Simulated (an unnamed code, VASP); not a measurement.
As3RuW: VASP beside the unnamed code

Contents of INCAR:

```
SYSTEM = As3RuW
PREC = Accurate
ENCUT = 600
EDIFF = 1E-7
ISMEAR = 0
SIGMA = 0.1
LREAL = .False.
LASPH = .True.
NELM = 80
ALGO = Normal
ISIF = 3
LWAVE = .False.
LCHARG = .False.
GGA = PE
IBRION = 2
NSW = 90
EDIFFG = -0.04
```

Contents of KPOINTS:

```
Automatic mesh
0
Gamma
  4 4 4
  0 0 0
```

Contents of POSCAR:

```
As3RuW
1.0
    4.4246063773      0.0000000000      0.0000000000
    0.0000000000      4.4246063773      0.0000000000
    0.0000000000      0.0000000000      4.4246063773
As Ru W
3 1 1
Direct
    0.0000000000      0.5000000000      0.5000000000
    0.5000000000      0.0000000000      0.5000000000
    0.5000000000      0.5000000000      0.0000000000
    0.0000000000      0.0000000000      0.0000000000
    0.5000000000      0.5000000000      0.5000000000
```

Input for the unnamed code:

```yaml
crystal:
  lattice:
    - [4.4246063773, 0.0, 0.0]
    - [0.0, 4.4246063773, 0.0]
    - [0.0, 0.0, 4.4246063773]
  atoms:
    - { symbol: As, position: [0.0, 0.5, 0.5] }
    - { symbol: As, position: [0.5, 0.0, 0.5] }
    - { symbol: As, position: [0.5, 0.5, 0.0] }
    - { symbol: Ru, position: [0.0, 0.0, 0.0] }
    - { symbol: W, position: [0.5, 0.5, 0.5] }
basis:
  ecutwfc: 420
kpoints:
  mp_grid: { grid: [4, 4, 4] }
hamiltonian:
  xc: pbe
scf:
  occupations: { method: gaussian, width: 0.1 }
  lower_state_search: "off"
output:
  forces: true
  stress: true
  eigenvalues: true
relax:
  adjacent_minimum: "off"
  f_tol: 0.04
  max_steps: 70
  cell: { stress_tol: 0.4 }
```

Alike in both runs: task relaxation of cell and atoms; functional PBE; k mesh 4 × 4 × 4; occupations gaussian, width 0.1 eV; no spin polarisation.

|  | VASP | unnamed code |
| --- | --- | --- |
| version | VASP 6.6.1 | unnamed code |
| potentials or method | VASP PAW PBE potentials, release 64 (As, Ru_pv, W_sv), cutoff 600 eV | scalar-relativistic, plane waves, PAW |
| valence electrons in the cell | 43 | 75 |

The unnamed code gave:

| Property | Result |
| --- | --- |
| gap on the k mesh at the Fermi level, each at its own relaxed structure (eV) | none |
| relaxed volume (Å³/atom) | 22.21 |
| relaxed cell length with the largest relative difference (Å) | 4.807 |

Q: Which values does VASP return?

A: gap on the k mesh at the Fermi level, each at its own relaxed structure (eV): none; relaxed volume (Å³/atom): 22.30; relaxed cell length with the largest relative difference (Å): 4.813.

A gap of «none» marks a metal or a gap that the smearing closes. VASP's potentials hold 43 valence electrons a cell and the unnamed code's 75, so a difference there can come from the potentials and not from the codes.

Spin-orbit coupling is off throughout. Noted on VASP's run: the volume moved by over 15 %.

How long it took:

- unnamed code: 22 s of wall time on 1 thread of an Arm Neoverse V1, started by `dft run input.yaml --threads 1 --pin off --max-ram 2560MiB --backend cpu --events-out ev --progress --plain --runs-dir out`.

Each time is that of a single run on a shared host, so it is rough. The unnamed code's time covers its whole relaxation, of 6 steps. The unnamed code was a development build.
